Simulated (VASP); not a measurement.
# Hf (P6_3/mmc) in VASP: single point with PBEsol

Aim: the single point of Hf with PBEsol.

Program: VASP 6.6.1. These are calculated values, not measurements. Logs are shortened: lines on timing, memory, paths and dates and some standing lists are left out, and cuts for length are marked.

## Step 1: The cell of the first run

The structure is hexagonal, space group P6_3/mmc (No. 194). Conventional cell: a = 3.161 Å, b = 3.161 Å, c = 4.995 Å, α = 90.00°, β = 90.00°, γ = 120.00°. Hf (site symmetry -6m2) has 12 Hf at 3.09 to 3.16 Å within 4.1 Å.

## Step 2: Single point, PBEsol

File INCAR:

```
  PREC = Accurate
  ENCUT = 500
  EDIFF = 1E-6
  ISMEAR = 0
  SIGMA = 0.1
  LREAL = False
  LASPH = True
  NELM = 120
  ALGO = Normal
  ISIF = 2
  LWAVE = False
  LCHARG = False
  GGA = PS
  NBANDS = 17
  GGA_COMPAT = False
```

File KPOINTS:

```
regular mesh
0
Gamma
  15 15 8
```

File POSCAR:

```
Hf
1.0
    3.1605956817      0.0000000000      0.0000000000
   -1.5802978408      2.7371561514      0.0000000000
    0.0000000000      0.0000000000      4.9951444038
Hf
2
Direct
    0.3333333333      0.6666666667      0.2500000000
    0.6666666667      0.3333333333      0.7500000000
```

Potentials or basis: VASP PAW PBE potentials, release 64 (Hf_pv).

Command:

```
> cat potpaw_PBE.64/Hf_pv/POTCAR > POTCAR
> mpirun -np 1 vasp_std > vasp.out
```

OUTCAR:

```text
PREC = Accurate
   ENCUT = 500
   EDIFF = 1E-6
   ISMEAR = 0
   LREAL = False
   LASPH = True
   NELM = 120
   ISIF = 2
   GGA = PS

 ion  position               nearest neighbor table
   1  0.333  0.667  0.250-   2 3.09   2 3.09   2 3.09   2 3.09   2 3.09   2 3.09
   2  0.667  0.333  0.750-   1 3.09   1 3.09   1 3.09   1 3.09   1 3.09   1 3.09

  LATTYP: Found a hexagonal cell.
 ALAT       =     3.1605956817
 C/A-ratio  =     1.5804439754

  Lattice vectors:

 A1 = (   3.1605956817,   0.0000000000,   0.0000000000)
 A2 = (  -1.5802978408,   2.7371561514,   0.0000000000)
 A3 = (   0.0000000000,   0.0000000000,   4.9951444038)

Analysis of symmetry for initial positions (statically):
=====================================================================
 Subroutine PRICEL returns:
 Original cell was already a primitive cell.

 Routine SETGRP: Setting up the symmetry group for a
 hexagonal supercell.

 Subroutine GETGRP returns: Found 24 space group operations
 (whereof 12 operations were pure point group operations)
 out of a pool of 24 trial point group operations.

The static configuration has the point symmetry D_3d.
 The point group associated with its full space group is D_6h.

Analysis of symmetry for dynamics (positions and initial velocities):
=====================================================================
 Subroutine PRICEL returns:
 Original cell was already a primitive cell.

 Routine SETGRP: Setting up the symmetry group for a
 hexagonal supercell.

 Subroutine GETGRP returns: Found 24 space group operations
 (whereof 12 operations were pure point group operations)
 out of a pool of 24 trial point group operations.

The dynamic configuration has the point symmetry D_3d.
 The point group associated with its full space group is D_6h.

 Subroutine INISYM returns: Found 24 space group operations
 (whereof 12 operations are pure point group operations),
 and found     1 'primitive' translations

----------------------------------------------------------------------------------------

                                     Primitive cell

  volume of cell :      43.2132

  direct lattice vectors                    reciprocal lattice vectors
     3.160595682  0.000000000  0.000000000     0.316396053  0.182671347  0.000000000
    -1.580297841  2.737156151  0.000000000     0.000000000  0.365342693  0.000000000
     0.000000000  0.000000000  4.995144404     0.000000000  0.000000000  0.200194413

  length of vectors
     3.160595682  3.160595682  4.995144404     0.365342693  0.365342693  0.200194413

  position of ions in fractional coordinates (direct lattice)
     0.333333333  0.666666667  0.250000000
     0.666666667  0.333333333  0.750000000

  ion indices of the primitive-cell ions
   primitive index   ion index
                 1           1
                 2           2

----------------------------------------------------------------------------------------

 KPOINTS: regular mesh

Automatic generation of k-mesh.
 Grid dimensions read from file:
 generate k-points for:   15   15    8

 Generating k-lattice:

  Cartesian coordinates                     Fractional coordinates (reciprocal lattice)
     0.021093070  0.012178090  0.000000000     0.066666667 -0.000000000  0.000000000
     0.000000000  0.024356180  0.000000000     0.000000000  0.066666667  0.000000000
     0.000000000  0.000000000  0.025024302     0.000000000  0.000000000  0.125000000

  Length of vectors
     0.024356180  0.024356180  0.025024302

  Shift w.r.t. Gamma in fractional coordinates (k-lattice)
     0.000000000  0.000000000  0.000000000

 Subroutine IBZKPT returns following result:
 ===========================================

 Found    135 irreducible k-points:

 Following reciprocal coordinates:
            Coordinates               Weight
  0.000000  0.000000  0.000000      1.000000
  0.066667  0.000000  0.000000      6.000000
  0.133333  0.000000  0.000000      6.000000
  0.200000  0.000000  0.000000      6.000000
  0.266667  0.000000  0.000000      6.000000
  0.333333  0.000000  0.000000      6.000000
[... 16 lines left out ...]
  0.333333  0.200000  0.000000     12.000000
  0.400000  0.200000  0.000000      6.000000
 [... further k-points ...]
   k-points           NKPTS =    135   k-points in BZ     NKDIM =    135   number of bands    NBANDS=     17
   number of dos      NEDOS =    301   number of ions     NIONS =      2
   total plane-waves  NPLWV =  20736
   dimension x,y,z NGX =    24 NGY =   24 NGZ =   36
   dimension x,y,z NGXF=    48 NGYF=   48 NGZF=   72
   ions per type =               2
   NGX,Y,Z   is equivalent  to a cutoff of  12.62, 12.62, 11.98 a.u.
   NGXF,Y,Z  is equivalent  to a cutoff of  25.25, 25.25, 23.96 a.u.
 SYSTEM =  unknown system
   PREC   = accura    normal or accurate (medium, high low for compatibility)
   ISTART =      0    job   : 0-new  1-cont  2-samecut
   ICHARG =      2    charge: 1-file 2-atom 10-const
   ISPIN  =      1    spin polarized calculation?
   LNONCOLLINEAR =      F non collinear calculations
   LSORBIT =      F    spin-orbit coupling
   LASPH  =      T    aspherical Exc in radial PAW
   ENCUT  =  500.0 eV  36.75 Ry    6.06 a.u.   5.76  5.76  9.11*2*pi/ulx,y,z
   NELM   =    120;   NELMIN=  2; NELMDL= -5     # of ELM steps
   EDIFF  = 0.1E-05   stopping-criterion for ELM
   LREAL  =      F    real-space projection
   EDIFFG = 0.1E-04   stopping-criterion for IOM
   NSW    =      0    number of steps for IOM
   IBRION =     -1    ionic relax: 0-MD 1-quasi-New 2-CG
   NFREE  =      0    steps in history (QN), initial steepest desc. (CG)
   ISIF   =      2    stress and relaxation
   ISYM   =      2    0-nonsym 1-usesym 2-fastsym
   POTIM  = 0.5000    time-step for ionic-motion
   TEBEG  =    0.0;   TEEND  =   0.0 temperature during run
   PSTRESS=    0.0 pullay stress
   NELECT =      20.0000    total number of electrons
   NUPDOWN=      -1.0000    fix difference up-down
   EMIN   =  10.00;   EMAX   =-10.00  energy-range for DOS
   EFERMI =   0.00;   METHOD = LEGACY
   ISMEAR =     0;   SIGMA  =   0.10  broadening in eV -4-tet -1-fermi 0-gaus
   EFERMI_NEDOS =   21; number of points for ismear=-14 and -15
   IALGO  =     38    algorithm
   IMIX   =      4    mixing-type and parameters
     AMIX     =   0.40;   BMIX     =  1.00
     AMIX_MAG =   1.60;   BMIX_MAG =  1.00
  volume/ion in A,a.u.               =      21.61       145.81
  Fermi-wavevector in a.u.,A,eV,Ry     =   1.266327  2.393012 21.818097  1.603585
  Thomas-Fermi vector in A             =   2.399534
   LORBIT       =      0    0 simple, 1 ext, 2 COOP (PROOUT), +10 PAW based schemes
   GGA     = PS    functional components
   LHFCALC =     F    Hartree Fock is set to
   AEXX    =    0.0000 exact exchange contribution
   IVDW    =     0    specifies the selected vdW correction
   LEPSILON=     F    determine dielectric tensor
   LRPA    =     F    only Hartree local field effects (RPA)
 non-spin polarized calculation
 Gauss-broadening in eV      SIGMA  =   0.10
  energy-cutoff  :      500.00
  volume of cell :       43.21
 maximum number of plane-waves:      1114
 NGX is ok and might be reduce to    24
   NGX = 11   NGY = 11   NGZ = 19

 number of electron      19.9999997 magnetization

 Free energy of the ion-electron system (eV)
  ---------------------------------------------------
  ext. energy  EPLUGINS =         0.00000000
  ---------------------------------------------------
  free energy    TOTEN  =       -21.01000585 eV

  energy without entropy =      -21.00257424  energy(sigma->0) =      -21.00629004

 E-fermi :   5.0073     XC(G=0): -11.5514

 val. band max:        4.9887452205   @ k =   0.0667   0.0667   0.1250
 cond. band min:       5.0213008727   @ k =   0.0667   0.0000   0.5000
 fundamental gap:      0.0325556522
 Fermi energy:         5.0072590113

 k-point     1 :       0.0000    0.0000    0.0000
  band No.  band energies     occupation
      1     -26.0117      2.00000
      2     -25.1694      2.00000
      3     -25.1694      2.00000
      4     -25.0288      2.00000
      5     -25.0249      2.00000
      6     -25.0249      2.00000
[... 9 lines left out ...]
     16       7.6822      0.00000
     17      10.5137      0.00000

 k-point     2 :       0.0667    0.0000    0.0000
  band No.  band energies     occupation
      1     -25.9987      2.00000
      2     -25.1974      2.00000
      3     -25.1788      2.00000
      4     -25.0546      2.00000
      5     -25.0348      2.00000
      6     -25.0285      2.00000
[... 9 lines left out ...]
     16       7.5454      0.00000
     17      10.6275      0.00000

 k-point     3 :       0.1333    0.0000    0.0000
  band No.  band energies     occupation
      1     -25.9607      2.00000
      2     -25.2766      2.00000
      3     -25.2049      2.00000
      4     -25.1369      2.00000
      5     -25.0528      2.00000
      6     -25.0394      2.00000
[... 9 lines left out ...]
     16       7.5335      0.00000
     17      10.8912      0.00000

 k-point     4 :       0.2000    0.0000    0.0000
  band No.  band energies     occupation
      1     -25.9010      2.00000
      2     -25.3932      2.00000
      3     -25.2542      2.00000
      4     -25.2419      2.00000
      5     -25.0831      2.00000
      6     -25.0565      2.00000
[... 9 lines left out ...]
     16       8.1302      0.00000
     17      11.1791      0.00000

 k-point     5 :       0.2667    0.0000    0.0000
  band No.  band energies     occupation
      1     -25.8252      2.00000
      2     -25.5270      2.00000
      3     -25.3834      2.00000
      4     -25.2828      2.00000
      5     -25.1249      2.00000
      6     -25.0772      2.00000
[... 9 lines left out ...]
     16       8.9128      0.00000
     17      11.4172      0.00000

 k-point     6 :       0.3333    0.0000    0.0000
  band No.  band energies     occupation
      1     -25.7411      2.00000
      2     -25.6544      2.00000
      3     -25.5021      2.00000
      4     -25.3208      2.00000
      5     -25.1764      2.00000
      6     -25.0978      2.00000
[... 9 lines left out ...]
     16       9.8109      0.00000
     17      11.5827      0.00000

 k-point     7 :       0.4000    0.0000    0.0000
  band No.  band energies     occupation
      1     -25.7532      2.00000
      2     -25.6606      2.00000
      3     -25.5921      2.00000
      4     -25.3499      2.00000
      5     -25.2313      2.00000
      6     -25.1143      2.00000
[... 9 lines left out ...]
     16      10.7159      0.00000
     17      11.6810      0.00000

 k-point     8 :       0.4667    0.0000    0.0000
  band No.  band energies     occupation
      1     -25.8070      2.00000
      2     -25.6404      2.00000
      3     -25.6051      2.00000
      4     -25.3655      2.00000
      5     -25.2727      2.00000
      6     -25.1235      2.00000
[... 9 lines left out ...]
     16      11.6285      0.00000
     17      11.7254      0.00000
[... 203 lines left out ...]
      1     -25.7282      2.00000
      2     -25.6324      2.00000
      3     -25.5882      2.00000
      4     -25.3907      2.00000
      5     -25.2515      2.00000
      6     -25.1820      2.00000
[... 9 lines left out ...]
     16      11.3709      0.00000
     17      11.5838      0.00000

 k-point    20 :       0.4000    0.1333    0.0000
  band No.  band energies     occupation
      1     -25.7766      2.00000
      2     -25.6141      2.00000
      3     -25.5752      2.00000
      4     -25.4207      2.00000
      5     -25.2957      2.00000
      6     -25.1946      2.00000
[... 9 lines left out ...]
     16      11.3932      0.00000
     17      12.2494      0.00000

 k-point    21 :       0.2000    0.2000    0.0000
  band No.  band energies     occupation
      1     -25.7190      2.00000
      2     -25.5849      2.00000
      3     -25.5642      2.00000
      4     -25.3228      2.00000
      5     -25.1905      2.00000
      6     -25.1830      2.00000
[... 9 lines left out ...]
     16      10.5939      0.00000
     17      11.2141      0.00000

 k-point    22 :       0.2667    0.2000    0.0000
  band No.  band energies     occupation
      1     -25.6705      2.00000
      2     -25.6389      2.00000
      3     -25.5919      2.00000
      4     -25.3874      2.00000
      5     -25.2464      2.00000
      6     -25.2302      2.00000
[... 9 lines left out ...]
     16      11.1940      0.00000
     17      11.5541      0.00000

 k-point    23 :       0.3333    0.2000    0.0000
  band No.  band energies     occupation
      1     -25.7283      2.00000
      2     -25.5926      2.00000
      3     -25.5658      2.00000
      4     -25.4506      2.00000
      5     -25.3030      2.00000
      6     -25.2602      2.00000
[... 9 lines left out ...]
     16      11.1767      0.00000
     17      12.1495      0.00000

 k-point    24 :       0.4000    0.2000    0.0000
  band No.  band energies     occupation
      1     -25.7484      2.00000
      2     -25.5851      2.00000
      3     -25.5302      2.00000
      4     -25.4813      2.00000
      5     -25.3327      2.00000
      6     -25.2705      2.00000
[... 9 lines left out ...]
     16      11.1697      0.00000
     17      11.6622      0.00000

 [... further k-points ...]

------------------------ aborting loop because EDIFF is reached ----------------------------------------

  FORCE on cell =-STRESS in cart. coord.  units (eV):
  Direction    XX          YY          ZZ          XY          YZ          ZX
  --------------------------------------------------------------------------------------
  -------------------------------------------------------------------------------------
  Total       -0.0937194     -0.0937194     -0.1181058     -0.0000000      0.0000000      0.0000000
  in kB       -3.4747480     -3.4747480     -4.3789016     -0.0000000      0.0000000      0.0000000
  external PRESSURE =      -3.7761326 kB  Pullay stress =       0.0000000 kB

 VOLUME and BASIS-vectors are now :
 -----------------------------------------------------------------------------
  energy-cutoff  :      500.00
  volume of cell :       43.21
      direct lattice vectors                 reciprocal lattice vectors
     3.160595682  0.000000000  0.000000000     0.316396053  0.182671347  0.000000000
    -1.580297841  2.737156151  0.000000000     0.000000000  0.365342693  0.000000000
     0.000000000  0.000000000  4.995144404     0.000000000  0.000000000  0.200194413

 POSITION                                       TOTAL-FORCE (eV/Angst)
 -----------------------------------------------------------------------------------
     -0.00000      1.82477      1.24879        -0.000000      0.000000      0.000000
      1.58030      0.91239      3.74636         0.000000      0.000000      0.000000
 -----------------------------------------------------------------------------------
    total drift:                               -0.000000      0.000000     -0.000000

  FREE ENERGIE OF THE ION-ELECTRON SYSTEM (eV)
  ---------------------------------------------------
  free  energy   TOTEN  =       -21.0100058491 eV

  energy  without entropy=      -21.0025742408  energy(sigma->0) =      -21.00629004
```

Run time: 38 s. Hardware: 1 thread of Intel Xeon (Emerald Rapids), shared host; peak memory 0.21 GiB.

What came out:

- Free energy: -21.0100 eV
- Pressure: -0.4 GPa
- Band gap on the k mesh: zero (bands 10 and 11 overlap by 1.61 eV)

Stress tensor (GPa, compression positive):
```
-0.35  0.00  0.00
 0.00 -0.35  0.00
 0.00  0.00 -0.44
```

Caveat: the PAW data sets were made with another functional, which shifts forces and pressure a little; spin-orbit coupling is left out, which moves the levels of the heavy elements.

The gap in the log of VASP goes by the Fermi energy; the results here count the filled bands.